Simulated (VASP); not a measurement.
# Sn2SeS3 (I4/mmm) in VASP: relaxation of cell and atoms with PBE

Aim: the relaxation of cell and atoms of Sn2SeS3 with PBE.

Program: VASP 6.6.1. These are calculated values, not measurements. Logs are shortened: lines on timing, memory, paths and dates and some standing lists are left out, and cuts for length are marked.

**1. The cell of the first run**

It takes space group I4/mmm (No. 139, tetragonal). The conventional cell has a = 5.778 Å, b = 5.778 Å, c = 9.727 Å, α = 90.00°, β = 90.00°, γ = 90.00°. Within 3.9 Å of Sn (site symmetry mmm) lie 2 Se at 2.89 Å and 10 S at 2.89 to 3.82 Å. Within 3.3 Å of Se (site symmetry 4/mmm) lie 2 S at 2.50 Å and 4 Sn at 2.89 Å. Within 3.1 Å of S (site symmetry 4mm) lie 1 S at 2.36 Å and 1 Se at 2.50 Å. S (site symmetry 4/mmm) has 2 S at 2.36 Å and 4 Sn at 2.89 Å within 3.1 Å.

The cell was generated, and may not be a known phase.

**2. Relaxation of cell and atoms, PBE**

File INCAR:

```
SYSTEM = Sn2SeS3
ALGO = Fast
EDIFF = 1E-7
EDIFFG = -0.01
ENCUT = 600
GGA = PE
IBRION = 2
ISIF = 3
ISMEAR = 0
LASPH = .TRUE.
LCHARG = .FALSE.
LREAL = .FALSE.
LWAVE = .FALSE.
NELM = 80
NSW = 100
PREC = Accurate
SIGMA = 0.1
```

File KPOINTS:

```
k-points
0
G
  10 10 10
  0 0 0
```

File POSCAR:

```
Sn2SeS3
1.0
   -2.8890990640      2.8890990640      4.8636915307
    2.8890990640     -2.8890990640      4.8636915307
    2.8890990640      2.8890990640     -4.8636915307
Sn Se S
2 1 3
Direct
    0.5000000000      0.0000000000      0.5000000000
    0.0000000000      0.5000000000      0.5000000000
    0.5000000000      0.5000000000      0.0000000000
    0.7574608599      0.7574608599      0.0000000000
    0.2425391401      0.2425391401      0.0000000000
    0.0000000000      0.0000000000      0.0000000000
```

Potentials or basis: VASP PAW PBE potentials, release 64 (Sn_d, Se, S).

The run is started by

```
$ cat potpaw_PBE.64/Sn_d/POTCAR potpaw_PBE.64/Se/POTCAR potpaw_PBE.64/S/POTCAR > POTCAR
$ mpirun -np 1 vasp_std > vasp.out
```

OUTCAR:

```text
SYSTEM = Sn2SeS3
   EDIFF = 1E-7
   EDIFFG = -0.01
   ENCUT = 600
   GGA = PE
   IBRION = 2
   ISIF = 3
   ISMEAR = 0
   LASPH = .TRUE.
   LREAL = .FALSE.
   NELM = 80
   NSW = 100
   PREC = Accurate

 ion  position               nearest neighbor table
   1  0.500  0.000  0.500-   3 2.89   6 2.89   3 2.89   6 2.89
   2  0.000  0.500  0.500-   3 2.89   6 2.89   6 2.89   3 2.89
   3  0.500  0.500  0.000-   4 2.50   5 2.50   1 2.89   2 2.89   1 2.89   2 2.89
   4  0.757  0.757  0.000-   6 2.36   3 2.50
   5  0.243  0.243  0.000-   6 2.36   3 2.50
   6  0.000  0.000  0.000-   4 2.36   5 2.36   1 2.89   2 2.89   2 2.89   1 2.89

  LATTYP: Found a body centered tetragonal cell.
 ALAT       =     5.7781981280
 C/A-ratio  =     1.6834630530

  Lattice vectors:

 A1 = (  -2.8890990640,   2.8890990640,   4.8636915307)
 A2 = (   2.8890990640,  -2.8890990640,   4.8636915307)
 A3 = (   2.8890990640,   2.8890990640,  -4.8636915307)

Analysis of symmetry for initial positions (statically):
=====================================================================
 Subroutine PRICEL returns:
 Original cell was already a primitive cell.

 Routine SETGRP: Setting up the symmetry group for a
 body centered tetragonal supercell.

 Subroutine GETGRP returns: Found 16 space group operations
 (whereof 16 operations were pure point group operations)
 out of a pool of 16 trial point group operations.

The static configuration has the point symmetry D_4h.

Analysis of symmetry for dynamics (positions and initial velocities):
=====================================================================
 Subroutine PRICEL returns:
 Original cell was already a primitive cell.

 Routine SETGRP: Setting up the symmetry group for a
 body centered tetragonal supercell.

 Subroutine GETGRP returns: Found 16 space group operations
 (whereof 16 operations were pure point group operations)
 out of a pool of 16 trial point group operations.

The dynamic configuration has the point symmetry D_4h.

 Subroutine INISYM returns: Found 16 space group operations
 (whereof 16 operations are pure point group operations),
 and found     1 'primitive' translations

----------------------------------------------------------------------------------------

                                     Primitive cell

  volume of cell :     162.3869

  direct lattice vectors                    reciprocal lattice vectors
    -2.889099064  2.889099064  4.863691531     0.000000000  0.173064332  0.102802572
     2.889099064 -2.889099064  4.863691531     0.173064332  0.000000000  0.102802572
     2.889099064  2.889099064 -4.863691531     0.173064332  0.173064332  0.000000000

  length of vectors
     6.352108477  6.352108477  6.352108477     0.201294888  0.201294888  0.244749926

  position of ions in fractional coordinates (direct lattice)
     0.500000000  0.000000000  0.500000000
     0.000000000  0.500000000  0.500000000
     0.500000000  0.500000000  0.000000000
     0.757460860  0.757460860  0.000000000
     0.242539140  0.242539140  0.000000000
     0.000000000  0.000000000  0.000000000

  ion indices of the primitive-cell ions
   primitive index   ion index
                 1           1
                 2           2
                 3           3
                 4           4
                 5           5
                 6           6

----------------------------------------------------------------------------------------

 KPOINTS: k-points

Automatic generation of k-mesh.
 Grid dimensions read from file:
 generate k-points for:   10   10   10

 Generating k-lattice:

  Cartesian coordinates                     Fractional coordinates (reciprocal lattice)
     0.000000000  0.017306433  0.010280257     0.100000000 -0.000000000  0.000000000
     0.017306433  0.000000000  0.010280257    -0.000000000  0.100000000  0.000000000
     0.017306433  0.017306433  0.000000000     0.000000000  0.000000000  0.100000000

  Length of vectors
     0.020129489  0.020129489  0.024474993

  Shift w.r.t. Gamma in fractional coordinates (k-lattice)
     0.000000000  0.000000000  0.000000000

 Subroutine IBZKPT returns following result:
 ===========================================

 Found    102 irreducible k-points:

 Following reciprocal coordinates:
            Coordinates               Weight
  0.000000  0.000000  0.000000      1.000000
  0.100000  0.000000 -0.000000      8.000000
  0.200000  0.000000 -0.000000      8.000000
  0.300000  0.000000 -0.000000      8.000000
  0.400000  0.000000 -0.000000      8.000000
  0.500000  0.000000 -0.000000      4.000000
[... 16 lines left out ...]
  0.300000  0.300000 -0.000000      8.000000
  0.400000  0.300000 -0.000000     16.000000
 [... further k-points ...]
   k-points           NKPTS =    102   k-points in BZ     NKDIM =    102   number of bands    NBANDS=     31
   number of dos      NEDOS =    301   number of ions     NIONS =      6
   total plane-waves  NPLWV = 157464
   dimension x,y,z NGX =    54 NGY =   54 NGZ =   54
   dimension x,y,z NGXF=   108 NGYF=  108 NGZF=  108
   ions per type =               2   1   3
   NGX,Y,Z   is equivalent  to a cutoff of  14.13, 14.13, 14.13 a.u.
   NGXF,Y,Z  is equivalent  to a cutoff of  28.27, 28.27, 28.27 a.u.
 SYSTEM =  Sn2SeS3
   PREC   = accura    normal or accurate (medium, high low for compatibility)
   ISTART =      0    job   : 0-new  1-cont  2-samecut
   ICHARG =      2    charge: 1-file 2-atom 10-const
   ISPIN  =      1    spin polarized calculation?
   LNONCOLLINEAR =      F non collinear calculations
   LSORBIT =      F    spin-orbit coupling
   LASPH  =      T    aspherical Exc in radial PAW
   ENCUT  =  600.0 eV  44.10 Ry    6.64 a.u.  12.69 12.69 12.69*2*pi/ulx,y,z
   NELM   =     80;   NELMIN=  2; NELMDL= -5     # of ELM steps
   EDIFF  = 0.1E-06   stopping-criterion for ELM
   LREAL  =      F    real-space projection
   EDIFFG = -.1E-01   stopping-criterion for IOM
   NSW    =    100    number of steps for IOM
   IBRION =      2    ionic relax: 0-MD 1-quasi-New 2-CG
   NFREE  =      1    steps in history (QN), initial steepest desc. (CG)
   ISIF   =      3    stress and relaxation
   ISYM   =      2    0-nonsym 1-usesym 2-fastsym
   POTIM  = 0.5000    time-step for ionic-motion
   TEBEG  =    0.0;   TEEND  =   0.0 temperature during run
   PSTRESS=    0.0 pullay stress
   NELECT =      52.0000    total number of electrons
   NUPDOWN=      -1.0000    fix difference up-down
   EMIN   =  10.00;   EMAX   =-10.00  energy-range for DOS
   EFERMI =   0.00;   METHOD = LEGACY
   ISMEAR =     0;   SIGMA  =   0.10  broadening in eV -4-tet -1-fermi 0-gaus
   EFERMI_NEDOS =   21; number of points for ismear=-14 and -15
   IALGO  =     68    algorithm
   IMIX   =      4    mixing-type and parameters
     AMIX     =   0.40;   BMIX     =  1.00
     AMIX_MAG =   1.60;   BMIX_MAG =  1.00
  volume/ion in A,a.u.               =      27.06       182.64
  Fermi-wavevector in a.u.,A,eV,Ry     =   1.120020  2.116530 17.067748  1.254444
  Thomas-Fermi vector in A             =   2.256663
   LORBIT       =      0    0 simple, 1 ext, 2 COOP (PROOUT), +10 PAW based schemes
   GGA     = PE    functional components
   LHFCALC =     F    Hartree Fock is set to
   AEXX    =    0.0000 exact exchange contribution
   IVDW    =     0    specifies the selected vdW correction
   LEPSILON=     F    determine dielectric tensor
   LRPA    =     F    only Hartree local field effects (RPA)
 conjugate gradient relaxation of ions
 non-spin polarized calculation
 RMM-DIIS sequential band-by-band and
 Gauss-broadening in eV      SIGMA  =   0.10
  energy-cutoff  :      600.00
  volume of cell :      162.39
 maximum number of plane-waves:      5455
 NGX is ok and might be reduce to    54

--------------------------------------- Ionic step        1  -------------------------------------------

 number of electron      51.9999995 magnetization

 Free energy of the ion-electron system (eV)
  ---------------------------------------------------
  ext. energy  EPLUGINS =         0.00000000
  ---------------------------------------------------
  free energy    TOTEN  =       -22.25307276 eV

  energy without entropy =      -22.23434226  energy(sigma->0) =      -22.24370751

------------------------ aborting loop because EDIFF is reached ----------------------------------------

  FORCE on cell =-STRESS in cart. coord.  units (eV):
  Direction    XX          YY          ZZ          XY          YZ          ZX
  --------------------------------------------------------------------------------------
  -------------------------------------------------------------------------------------
  Total       -0.0399212     -0.0399212     -0.2962253      0.0000000      0.0000000      0.0000000
  in kB       -0.3938793     -0.3938793     -2.9226842      0.0000000      0.0000000      0.0000000
  external PRESSURE =      -1.2368143 kB  Pullay stress =       0.0000000 kB

 VOLUME and BASIS-vectors are now :
 -----------------------------------------------------------------------------
  energy-cutoff  :      600.00
  volume of cell :      162.39
      direct lattice vectors                 reciprocal lattice vectors
    -2.889099064  2.889099064  4.863691531     0.000000000  0.173064332  0.102802572
     2.889099064 -2.889099064  4.863691531     0.173064332  0.000000000  0.102802572
     2.889099064  2.889099064 -4.863691531     0.173064332  0.173064332  0.000000000
[... 121 lines left out ...]
 POSITION                                       TOTAL-FORCE (eV/Angst)
 -----------------------------------------------------------------------------------
      0.00000      2.88826      0.00000        -0.000000     -0.000000     -0.000000
      2.88826      0.00000      0.00000        -0.000000     -0.000000     -0.000000
      2.88826      2.88826      0.00000        -0.000000     -0.000000     -0.000000
      0.00000      0.00000      7.35335        -0.000000     -0.000000      0.014330
      2.88826      2.88826     -2.50009         0.000000      0.000000     -0.014330
      2.88826      2.88826     -4.85326        -0.000000     -0.000000     -0.000000
 -----------------------------------------------------------------------------------
    total drift:                                0.000000     -0.000000     -0.000000

  FREE ENERGIE OF THE ION-ELECTRON SYSTEM (eV)
  ---------------------------------------------------
  free  energy   TOTEN  =       -22.2534228276 eV

  energy  without entropy=      -22.2345997249  energy(sigma->0) =      -22.24401128

--------------------------------------- Ionic step        5  -------------------------------------------

 number of electron      51.9999994 magnetization

 Free energy of the ion-electron system (eV)
  ---------------------------------------------------
  ext. energy  EPLUGINS =         0.00000000
  ---------------------------------------------------
  free energy    TOTEN  =       -22.25344123 eV

  energy without entropy =      -22.23461400  energy(sigma->0) =      -22.24402761

 E-fermi :   4.3575     XC(G=0):  -9.0649

 val. band max:        4.3504340236   @ k =  -0.4000   0.5000   0.1000
 cond. band min:       4.3586576767   @ k =   0.5000   0.2000   0.1000
 fundamental gap:      0.0082236531
 Fermi energy:         4.3575304422

 k-point     1 :       0.0000    0.0000    0.0000
  band No.  band energies     occupation
      1     -17.6996      2.00000
      2     -17.6769      2.00000
      3     -17.6602      2.00000
      4     -17.6602      2.00000
      5     -17.6524      2.00000
      6     -17.6524      2.00000
[... 805 lines left out ...]
     30       6.0872      0.00000
     31       6.3431      0.00000

 [... further k-points ...]

------------------------ aborting loop because EDIFF is reached ----------------------------------------

  FORCE on cell =-STRESS in cart. coord.  units (eV):
  Direction    XX          YY          ZZ          XY          YZ          ZX
  --------------------------------------------------------------------------------------
  -------------------------------------------------------------------------------------
  Total       -0.0002735     -0.0002735      0.0165726      0.0000000      0.0000000      0.0000000
  in kB       -0.0027062     -0.0027062      0.1639616      0.0000000      0.0000000      0.0000000
  external PRESSURE =       0.0528497 kB  Pullay stress =       0.0000000 kB

 VOLUME and BASIS-vectors are now :
 -----------------------------------------------------------------------------
  energy-cutoff  :      600.00
  volume of cell :      161.94
      direct lattice vectors                 reciprocal lattice vectors
    -2.888168171  2.888168171  4.853503222     0.000000000  0.173120113  0.103018372
     2.888168171 -2.888168171  4.853503222     0.173120113  0.000000000  0.103018372
     2.888168171  2.888168171 -4.853503222     0.173120113  0.173120113  0.000000000

 POSITION                                       TOTAL-FORCE (eV/Angst)
 -----------------------------------------------------------------------------------
      0.00000      2.88817      0.00000        -0.000000     -0.000000     -0.000000
      2.88817      0.00000      0.00000        -0.000000     -0.000000      0.000000
      0.00000      0.00000      4.85350        -0.000000     -0.000000      0.000000
      0.00000      0.00000      7.35446        -0.000000     -0.000000      0.009501
      0.00000      0.00000      2.35255         0.000000      0.000000     -0.009501
      0.00000     -0.00000      0.00000        -0.000000     -0.000000     -0.000000
 -----------------------------------------------------------------------------------
    total drift:                                0.000000      0.000000     -0.000000

  FREE ENERGIE OF THE ION-ELECTRON SYSTEM (eV)
  ---------------------------------------------------
  free  energy   TOTEN  =       -22.2534412267 eV

  energy  without entropy=      -22.2346140022  energy(sigma->0) =      -22.24402761

 reached required accuracy - stopping structural energy minimisation
```

It took 1.5 h on 1 thread of Oxide Virtual Turin-like, shared host; peak memory 0.79 GiB.

Results:

* Free energy: -22.2534 eV
* Relaxed volume: 26.99 Å³/atom
* Relaxed cell: a = 6.343 Å, b = 6.343 Å, c = 6.343 Å, α = 125.83°, β = 125.83°, γ = 80.16°
* Space group after relaxing (to 0.1 Å): I4/mmm (No. 139)
* Energy gained by relaxing: 0.1 meV/atom
* Ionic steps: 5
* Pressure after relaxing: 0.0 GPa
* Largest force after relaxing: 0.010 eV/Å
* Band gap on the k mesh: zero (bands 26 and 27 overlap by 1.03 eV)

Forces on the atoms (eV/Å):
```
Sn   0.000  0.000  0.000
Sn   0.000  0.000  0.000
Se   0.000  0.000  0.000
S    0.000  0.000  0.010
S    0.000  0.000 -0.010
S    0.000  0.000  0.000
```

Step by step:
```tsv
step	energy change (eV)	largest force (eV/Å)	pressure (GPa)	volume (Å³)
1	0.0000	0.0241	-0.12	162.39
2	-0.0003	0.0133	0.02	161.90
3	-0.0004	0.0146	0.00	161.95
4	-0.0004	0.0143	0.01	161.94
5	-0.0004	0.0095	0.01	161.94
```

Final structure:
```yaml
crystal:
  lattice:
    - [-2.88817, 2.88817, 4.85350]
    - [2.88817, -2.88817, 4.85350]
    - [2.88817, 2.88817, -4.85350]
  atoms:
    - { symbol: Sn, position: [0.50000, 0.00000, 0.50000] }
    - { symbol: Sn, position: [0.00000, 0.50000, 0.50000] }
    - { symbol: Se, position: [0.50000, 0.50000, 0.00000] }
    - { symbol: S, position: [0.75764, 0.75764, 0.00000] }
    - { symbol: S, position: [0.24236, 0.24236, 0.00000] }
    - { symbol: S, position: [0.00000, 0.00000, 0.00000] }
```

Levels at points of the mesh, in eV from the Fermi level:
| k point | band 23 | band 24 | band 25 | band 26 | band 27 | band 28 | band 29 | band 30 |
| --- | --- | --- | --- | --- | --- | --- | --- | --- |
| (0.00, 0.00, 0.00) | -2.21 | -0.77 | -0.56 | 0.08 | 0.08 | 0.32 | 1.82 | 3.72 |
| (0.50, 0.00, 0.00) | -1.20 | -1.18 | -1.02 | -0.99 | 1.52 | 1.58 | 1.60 | 1.71 |
| (0.50, 0.50, 0.00) | -0.85 | -0.82 | -0.09 | -0.02 | 0.34 | 0.39 | 0.71 | 0.83 |
| (0.50, 0.50, 0.50) | -1.09 | -1.09 | -0.83 | -0.83 | -0.75 | 0.43 | 1.90 | 4.30 |

Caveat: spin-orbit coupling is left out, which moves the levels of the heavy elements.
